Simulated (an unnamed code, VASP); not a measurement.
**AgBr in VASP and in the unnamed code**

INCAR

```
SYSTEM = AgBr
PREC     = Accurate       ! precision mode
ENCUT    = 500            ! plane-wave cutoff, eV
EDIFF    = 1E-6           ! SCF threshold, eV
ISMEAR   = -1             ! smearing method
SIGMA    = 0.03           ! smearing width, eV
LREAL    = .FALSE.        ! projectors in reciprocal space
LASPH    = .TRUE.         ! aspherical terms in the spheres
NELM     = 120            ! most SCF steps
ALGO     = Normal         ! electronic algorithm
ISIF     = 2              ! what is computed and relaxed
LWAVE    = .FALSE.        ! write WAVECAR
LCHARG   = .FALSE.        ! write CHGCAR
GGA      = CA             ! functional
NBANDS   = 16             ! bands
GGA_COMPAT= .FALSE.
```

Contents of KPOINTS:

```
Automatic mesh
0
G
  7 7 7
  0 0 0
```

Contents of POSCAR:

```
AgBr
1.0
    0.0000000000      2.8860500000      2.9437710000
    2.8860500000      0.0000000000      2.9437710000
    2.8860500000      2.8860500000      0.0000000000
Ag Br
1 1
Direct
    0.5000000000      0.5000000000      0.5000000000
    0.0000000000      0.0000000000      0.0000000000
```

Input for the unnamed code:

```yaml
crystal:
  lattice:
    - [0.0, 2.88605, 2.943771]
    - [2.88605, 0.0, 2.943771]
    - [2.88605, 2.88605, 0.0]
  atoms:
    - { symbol: Ag, position: [0.5, 0.5, 0.5] }
    - { symbol: Br, position: [0.0, 0.0, 0.0] }
kpoints:
  mp_grid: { grid: [7, 7, 7] }
  band_path:
    path:
      - [0.0, 0.0, 0.0]
      - [0.0, 0.5, 0.5]
      - [0.25, 0.75, 0.5]
      - [0.0, 0.5, 0.0]
      - [0.0, 0.0, 0.0]
      - [0.5, 0.5, 0.0]
      - [0.3701460977, 0.6298539023, 0.0]
      - [-0.3701460977, 0.3701460977, 0.0]
      - [0.0, 0.0, 0.0]
    npoints: 5
scf:
  occupations: { method: fermi_dirac, width: 0.03 }
hamiltonian:
  xc: lda
  pseudopotentials: { kind: all_electron, lapw: { basis_error: 0.0005 } }
output:
  forces: true
  stress: true
  eigenvalues: true
```

Change from the starting cell: zz strain of +2 %.

Alike in both runs: task single point; functional LDA; k mesh 7 × 7 × 7; occupations fermi-dirac, width 0.03 eV; no spin polarisation.

|  | VASP | unnamed code |
| --- | --- | --- |
| version | VASP 6.6.1 | unnamed code |
| potentials or method | VASP PAW LDA potentials, release 64 (Ag, Br), cutoff 500 eV | all-electron LAPW, scalar-relativistic |

```csv
,VASP,unnamed code,unnamed code less VASP
pressure (GPa),-5.4,-5.5,-0.06
"traceless stress, the component that is largest in VASP (GPa)",-0.11,-0.10,+0.010
```

LDA's correlation is that of Perdew and Zunger in VASP and of Perdew and Wang (1992) in the unnamed code. The unnamed code ran all-electron here, and VASP with PAW potentials.

Run times:

- unnamed code: 11 s of wall time on 1 thread of an Arm Neoverse V2, started by `dft run input.yaml --threads 1 --pin off --max-ram 3072MiB --backend cpu --events-out ev --progress --plain --runs-dir out`.

Each run was timed once on a host shared with other jobs, which can slow it. A time includes anything else that the run computed. The unnamed code was a development build. These times show the scale of the cost.
